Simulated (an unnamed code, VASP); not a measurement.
Ga2O3: VASP beside the unnamed code

The input INCAR:

```
SYSTEM = Ga2O3
PREC = Accurate ; ENCUT = 520
EDIFF = 1E-6 ; ISMEAR = 0
SIGMA = 0.05 ; LREAL = .False.
LASPH = .True. ; NELM = 100
ALGO = Normal ; ISIF = 2
LWAVE = .False. ; LCHARG = .False.
GGA = PE ; NBANDS = 55
```

Contents of KPOINTS:

```
Automatic mesh
0
Gamma
  6 6 6
  0 0 0
```

Contents of POSCAR:

```
Ga2O3
1.0
    2.4859325881      1.6294371978      4.6961575403
   -2.4619350771      1.6372106242      4.6802950811
    0.0187307402     -2.9454829337      4.5849705980
Ga O
4 6
Direct
    0.3467948415      0.3559269068      0.3503713199
    0.1550577653      0.1428195082      0.1366468082
    0.6336768662      0.6437306838      0.6522488569
    0.8570869047      0.8534653528      0.8531642526
    0.5572713188      0.9561471367      0.2492394364
    0.2449001338      0.5530940281      0.9485527086
    0.9544558368      0.2480973097      0.5604643804
    0.4536896076      0.0554891489      0.7425432171
    0.7484231017      0.4478763254      0.0500994627
    0.0486436237      0.7433535996      0.4566695573
```

Input for the unnamed code:

```yaml
crystal:
  lattice:
    - [2.4859325881, 1.6294371978, 4.6961575403]
    - [-2.4619350771, 1.6372106242, 4.6802950811]
    - [0.0187307402, -2.9454829337, 4.584970598]
  atoms:
    - { symbol: Ga, position: [0.3467948415, 0.3559269068, 0.3503713199] }
    - { symbol: Ga, position: [0.1550577653, 0.1428195082, 0.1366468082] }
    - { symbol: Ga, position: [0.6336768662, 0.6437306838, 0.6522488569] }
    - { symbol: Ga, position: [0.8570869047, 0.8534653528, 0.8531642526] }
    - { symbol: O, position: [0.5572713188, 0.9561471367, 0.2492394364] }
    - { symbol: O, position: [0.2449001338, 0.5530940281, 0.9485527086] }
    - { symbol: O, position: [0.9544558368, 0.2480973097, 0.5604643804] }
    - { symbol: O, position: [0.4536896076, 0.0554891489, 0.7425432171] }
    - { symbol: O, position: [0.7484231017, 0.4478763254, 0.0500994627] }
    - { symbol: O, position: [0.0486436237, 0.7433535996, 0.4566695573] }
basis:
  ecutwfc: 420
kpoints:
  mp_grid: { grid: [6, 6, 6] }
hamiltonian:
  xc: pbe
scf:
  occupations: { method: gaussian, width: 0.05 }
output:
  forces: true
  stress: true
  eigenvalues: true
```

Change from the starting cell: all atoms moved at random (sigma 0.03 Å a component), cell strained at random (sigma 0.05).

Alike in both runs: task single point; functional PBE; k mesh 6 × 6 × 6; occupations gaussian, width 0.05 eV; no spin polarisation.

|  | VASP | unnamed code |
| --- | --- | --- |
| version | VASP 6.6.1 | unnamed code |
| potentials or method | VASP PAW PBE potentials, release 64 (Ga_d, O) | scalar-relativistic, plane waves, PAW |
| plane-wave cutoff (eV) | 520 | 420 |
| valence electrons in the cell | 88 | 88 |

VASP gave:

- gap on the k mesh at the Fermi level (eV): 1.84
- least direct gap on the mesh (eV): 1.92
- pressure (GPa): -6.2
- traceless stress, the component that is largest in VASP (GPa): 6.71
- rms of the force components (eV/Å): 0.412

Estimate the unnamed code's values.

gap on the k mesh at the Fermi level (eV): 1.85; least direct gap on the mesh (eV): 1.93; pressure (GPa): -7.0; traceless stress, the component that is largest in VASP (GPa): 6.62; rms of the force components (eV/Å): 0.407.

Atom by atom the forces differ by 0.008 eV/Å (rms over components).

How long it took:

- unnamed code: 36 s of wall time on 2 threads of an Arm Neoverse V1, started by `dft run input.yaml --threads 2 --pin off --max-ram 5120MiB --backend cpu --events-out ev --progress --plain --runs-dir out`.

Each run was timed once on a shared host, so it is rough. A time includes anything else that the run computed. The unnamed code was a development build. These times show the scale of the cost.
